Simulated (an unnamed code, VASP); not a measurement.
## One calculation of Lu, two programs

The input INCAR:

```
PREC     = Accurate       # precision mode
ENCUT    = 520            # plane-wave cutoff, eV
EDIFF    = 1E-8           # SCF threshold, eV
ISMEAR   = -1             # smearing method
SIGMA    = 0.03           # smearing width, eV
LREAL    = False          # projectors in reciprocal space
LASPH    = True           # aspherical terms in the spheres
NELM     = 100            # most SCF steps
ALGO     = Normal         # electronic algorithm
ISIF     = 2              # what is computed and relaxed
LWAVE    = False          # write WAVECAR
LCHARG   = False          # write CHGCAR
GGA      = CA             # functional
LEFG     = True         
NBANDS   = 32             # bands
```

KPOINTS

```
regular mesh
0
Gamma
  13 13 8
```

POSCAR

```
Lu
1.0
    3.5560870662      0.0000000000      0.0000000000
   -1.7780435331      3.0796617375      0.0000000000
    0.0000000000      0.0000000000      5.6398531373
Lu
2
Direct
    0.3333333333      0.6666666667      0.2500000000
    0.6666666667      0.3333333333      0.7500000000
```

Input for the unnamed code:

```yaml
crystal:
  lattice:
    - [3.5560870662, 0.0, 0.0]
    - [-1.7780435331, 3.0796617375, 0.0]
    - [0.0, 0.0, 5.6398531373]
  atoms:
    - { symbol: Lu, position: [0.3333333333, 0.6666666667, 0.25] }
    - { symbol: Lu, position: [0.6666666667, 0.3333333333, 0.75] }
kpoints:
  mp_grid: { grid: [13, 13, 8] }
scf:
  occupations: { method: fermi_dirac, width: 0.03 }
hamiltonian:
  xc: lda
  pseudopotentials: { kind: paw }
output:
  forces: true
  stress: true
  eigenvalues: true
  efg: { contact_densities: true }
```

Change from the starting cell: functional lda, volume scaled by 1.04, PAW files.

Alike in both runs: task electric field gradients; functional LDA; k mesh 13 × 13 × 8; occupations fermi-dirac, width 0.03 eV; no spin polarisation.

```csv
,VASP,unnamed code
version,VASP 6.6.1,unnamed code
potentials or method,"VASP PAW PBE potentials, release 64 (Lu)","PAW with the unnamed code's default frozen-core files, scalar-relativistic"
plane-wave cutoff (eV),520,420
valence electrons in the cell,50,50
```

```tsv
	VASP	unnamed code	unnamed code less VASP
pressure (GPa)	-6.9	-7.1	-0.16
traceless stress, the component that is largest in VASP (GPa)	-0.84	-0.81	+0.034
size of Vzz on the site where it differs most (V/Å²)	49.1	40.3	-8.84
```

VASP's potentials were made for PBE, not for LDA. LDA's correlation is that of Perdew and Zunger in VASP and of Perdew and Wang (1992) in the unnamed code.

Neither program's run includes spin-orbit coupling.

Cost of the runs:

- unnamed code: 14 s of wall time on 1 thread of an Arm Neoverse V2, started by `dft run input.yaml --threads 1 --pin off --max-ram 2048MiB --backend cpu --events-out ev --progress --plain --runs-dir out`.

Each time is that of a single run on a host shared with other jobs, which can slow it. A run may also have computed things that aren't shown. The unnamed code was a development build.
